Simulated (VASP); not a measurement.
# Os (Pm-3m) in VASP: a series of runs, part 2 of 2

VASP 6.6.1.

## 3. Electric field gradients, r2SCAN

This run uses another cell than the first one, of 16.73 Å³/atom, 0.962 times its volume.

The input, POSCAR:

```
Os
1.0
    2.5574094138      0.0000000000      0.0000000000
    0.0000000000      2.5574094138      0.0000000000
    0.0000000000      0.0000000000      2.5574094138
Os
1
Direct
    0.0000000000      0.0000000000      0.0000000000
```

The input, INCAR.step1:

```
PREC = Accurate ; ENCUT = 520
ISMEAR = -1 ; SIGMA = 0.05
LREAL = F ; LASPH = T
NELM = 100 ; NBANDS = 10
GGA = PE ; ALGO = Normal
EDIFF = 1E-4 ; LWAVE = T
LCHARG = F
```

The input, INCAR.step2:

```
PREC = Accurate ; ENCUT = 520
EDIFF = 1E-8 ; ISMEAR = -1
SIGMA = 0.05 ; LREAL = F
LASPH = T ; NELM = 100
ALGO = Normal ; ISIF = 2
LWAVE = F ; LCHARG = F
METAGGA = R2SCAN ; LMIXTAU = T
LEFG = T ; NBANDS = 10
ISTART = 1
```

The input, KPOINTS:

```
Automatic mesh
0
Gamma
  15 15 15
```

Potentials or basis: VASP PAW PBE potentials, release 64 (Os).

Command:

```console
cat potpaw_PBE.64/Os/POTCAR > POTCAR
cp INCAR.step1 INCAR
mpirun -np 1 vasp_std > vasp.out
cp INCAR.step2 INCAR
mpirun -np 1 vasp_std > vasp.out
```

OUTCAR:

```text
PREC = Accurate
   ENCUT = 520
   EDIFF = 1E-8
   ISMEAR = -1
   LREAL = F
   LASPH = T
   NELM = 100
   ISIF = 2
   METAGGA = R2SCAN
   ISTART = 1

 ion  position               nearest neighbor table
   1  0.000  0.000  0.000-

  LATTYP: Found a simple cubic cell.
 ALAT       =     2.5574094138

  Lattice vectors:

 A1 = (   2.5574094138,   0.0000000000,   0.0000000000)
 A2 = (   0.0000000000,   2.5574094138,   0.0000000000)
 A3 = (   0.0000000000,   0.0000000000,   2.5574094138)

Analysis of symmetry for initial positions (statically):
=====================================================================
 Subroutine PRICEL returns:
 Original cell was already a primitive cell.

 Routine SETGRP: Setting up the symmetry group for a
 simple cubic supercell.

 Subroutine GETGRP returns: Found 48 space group operations
 (whereof 48 operations were pure point group operations)
 out of a pool of 48 trial point group operations.

The static configuration has the point symmetry O_h .

Analysis of symmetry for dynamics (positions and initial velocities):
=====================================================================
 Subroutine PRICEL returns:
 Original cell was already a primitive cell.

 Routine SETGRP: Setting up the symmetry group for a
 simple cubic supercell.

 Subroutine GETGRP returns: Found 48 space group operations
 (whereof 48 operations were pure point group operations)
 out of a pool of 48 trial point group operations.

The dynamic configuration has the point symmetry O_h .

 Subroutine INISYM returns: Found 48 space group operations
 (whereof 48 operations are pure point group operations),
 and found     1 'primitive' translations

----------------------------------------------------------------------------------------

                                     Primitive cell

  volume of cell :      16.7263

  direct lattice vectors                    reciprocal lattice vectors
     2.557409414  0.000000000  0.000000000     0.391020693  0.000000000  0.000000000
     0.000000000  2.557409414  0.000000000     0.000000000  0.391020693  0.000000000
     0.000000000  0.000000000  2.557409414     0.000000000  0.000000000  0.391020693

  length of vectors
     2.557409414  2.557409414  2.557409414     0.391020693  0.391020693  0.391020693

  position of ions in fractional coordinates (direct lattice)
     0.000000000  0.000000000  0.000000000

  ion indices of the primitive-cell ions
   primitive index   ion index
                 1           1

----------------------------------------------------------------------------------------

 KPOINTS: Automatic mesh

Automatic generation of k-mesh.
 Grid dimensions read from file:
 generate k-points for:   15   15   15

 Generating k-lattice:
[... 62 lines left out ...]
   EDIFF  = 0.1E-07   stopping-criterion for ELM
   LREAL  =      F    real-space projection
   EDIFFG = 0.1E-06   stopping-criterion for IOM
   NSW    =      0    number of steps for IOM
   IBRION =     -1    ionic relax: 0-MD 1-quasi-New 2-CG
   NFREE  =      0    steps in history (QN), initial steepest desc. (CG)
   ISIF   =      2    stress and relaxation
   ISYM   =      2    0-nonsym 1-usesym 2-fastsym
   POTIM  = 0.5000    time-step for ionic-motion
   TEBEG  =    0.0;   TEEND  =   0.0 temperature during run
   PSTRESS=    0.0 pullay stress
   NELECT =       8.0000    total number of electrons
   NUPDOWN=      -1.0000    fix difference up-down
   EMIN   =  10.00;   EMAX   =-10.00  energy-range for DOS
   EFERMI =   0.00;   METHOD = LEGACY
   ISMEAR =    -1;   SIGMA  =   0.05  broadening in eV -4-tet -1-fermi 0-gaus
   EFERMI_NEDOS =   21; number of points for ismear=-14 and -15
   IALGO  =     38    algorithm
   IMIX   =      4    mixing-type and parameters
     AMIX     =   0.40;   BMIX     =  1.00
     AMIX_MAG =   1.60;   BMIX_MAG =  1.00
  volume/ion in A,a.u.               =      16.73       112.87
  Fermi-wavevector in a.u.,A,eV,Ry     =   1.280279  2.419376 22.301499  1.639114
  Thomas-Fermi vector in A             =   2.412716
   LORBIT       =      0    0 simple, 1 ext, 2 COOP (PROOUT), +10 PAW based schemes
   METAGGA = R2SCAN    functional components
   LHFCALC =     F    Hartree Fock is set to
   AEXX    =    0.0000 exact exchange contribution
   IVDW    =     0    specifies the selected vdW correction
   LEPSILON=     F    determine dielectric tensor
   LRPA    =     F    only Hartree local field effects (RPA)
 non-spin polarized calculation
  energy-cutoff  :      520.00
  volume of cell :       16.73
 maximum number of plane-waves:       466
 NGX is ok and might be reduce to    20
   NGX =  9   NGY =  9   NGZ =  9

 number of electron       7.9999998 magnetization

 Free energy of the ion-electron system (eV)
  ---------------------------------------------------
  ext. energy  EPLUGINS =         0.00000000
  ---------------------------------------------------
  free energy    TOTEN  =       -51.43125435 eV

  energy without entropy =      -51.42101063  energy(sigma->0) =      -51.42613249

 E-fermi :   7.0014     XC(G=0): -13.9153

 val. band max:        6.9928510581   @ k =   0.3333   0.2667   0.0000
 cond. band min:       7.0292030257   @ k =   0.3333   0.3333   0.0000
 fundamental gap:      0.0363519676
 Fermi energy:         7.0014054574

 k-point     1 :       0.0000    0.0000    0.0000
  band No.  band energies     occupation
      1      -2.7834      2.00000
      2       0.7391      2.00000
      3       0.7391      2.00000
      4       9.3454      0.00000
      5       9.3454      0.00000
      6       9.3454      0.00000
      7      23.3162      0.00000
      8      23.3162      0.00000
      9      23.3162      0.00000
     10      29.9862      0.00000
[... 287 lines left out ...]
 k-point    24 :       0.3333    0.2000    0.0000
  band No.  band energies     occupation
      1       0.6165      2.00000
      2       2.4011      2.00000
      3       3.9144      2.00000
      4       6.6587      1.99789
      5       6.8816      1.83309
      6       8.3585      0.00000
      7      16.8172      0.00000
      8      22.5577      0.00000
      9      26.3634      0.00000
     10      30.8186      0.00000

 [... further k-points ...]
[... 5 lines left out ...]
  --------------------------------------------------------------------------------------
  -------------------------------------------------------------------------------------
  Total       -0.5787763     -0.5787763     -0.5787763      0.0000000      0.0000000     -0.0000000
  in kB      -55.4396583    -55.4396583    -55.4396583      0.0000000      0.0000000     -0.0000000
  external PRESSURE =     -55.4396583 kB  Pullay stress =       0.0000000 kB

 VOLUME and BASIS-vectors are now :
 -----------------------------------------------------------------------------
  energy-cutoff  :      520.00
  volume of cell :       16.73
      direct lattice vectors                 reciprocal lattice vectors
     2.557409414  0.000000000  0.000000000     0.391020693  0.000000000  0.000000000
     0.000000000  2.557409414  0.000000000     0.000000000  0.391020693  0.000000000
     0.000000000  0.000000000  2.557409414     0.000000000  0.000000000  0.391020693

 POSITION                                       TOTAL-FORCE (eV/Angst)
 -----------------------------------------------------------------------------------
      0.00000      0.00000      0.00000         0.000000      0.000000      0.000000
 -----------------------------------------------------------------------------------
    total drift:                               -0.000000     -0.000000     -0.000000

  FREE ENERGIE OF THE ION-ELECTRON SYSTEM (eV)
  ---------------------------------------------------
  free  energy   TOTEN  =       -51.4312543476 eV

  energy  without entropy=      -51.4210106339  energy(sigma->0) =      -51.42613249

 Electric field gradients (V/A^2)
---------------------------------------------------------------------
 ion       V_xx      V_yy      V_zz      V_xy      V_xz      V_yz
---------------------------------------------------------------------
   1       0.000     0.000     0.000    -0.000    -0.000    -0.000
---------------------------------------------------------------------

 Electric field gradients after diagonalization (V/A^2)
 (convention: |V_zz| > |V_xx| > |V_yy|)
----------------------------------------------------------------------
 ion       V_xx      V_yy      V_zz     asymmetry (V_yy - V_xx)/ V_zz
----------------------------------------------------------------------
   1       0.000     0.000     0.000      -0.121
----------------------------------------------------------------------

           NMR quadrupolar parameters

 Cq : quadrupolar parameter    Cq=e*Q*V_zz/h
 eta: asymmetry parameters     (V_yy - V_xx)/ V_zz
 Q  : nuclear electric quadrupole moment in mb (millibarn)
----------------------------------------------------------------------
 ion       Cq(MHz)       eta       Q (mb)
----------------------------------------------------------------------
   1       0.000      -0.121       1.000
----------------------------------------------------------------------
```

Wall time 2 min (1 thread of AMD EPYC 7R43 (Zen 3), shared host); peak memory 0.1 GiB.

Results:

```
Free energy            : -51.4313 eV
Pressure               : -5.5 GPa
Band gap on the k mesh : zero (band 4 reaches 11.65 eV, above the bottom of band 5 at 5.82 eV)
```

Levels at points of the mesh, in eV from the Fermi level:
```csv
k point,band 2,band 3,band 4,band 5,band 6,band 7
"(0.00, 0.00, 0.00)",-6.26,-6.26,2.34,2.34,2.34,16.31
```

Caveat: without QUAD_EFG the Cq values of the log hold for a quadrupole moment of 1 mb, not for the nuclei; the PAW data sets were made with another functional, which shifts forces and pressure a little; spin-orbit coupling is left out, which moves the levels of the heavy elements.
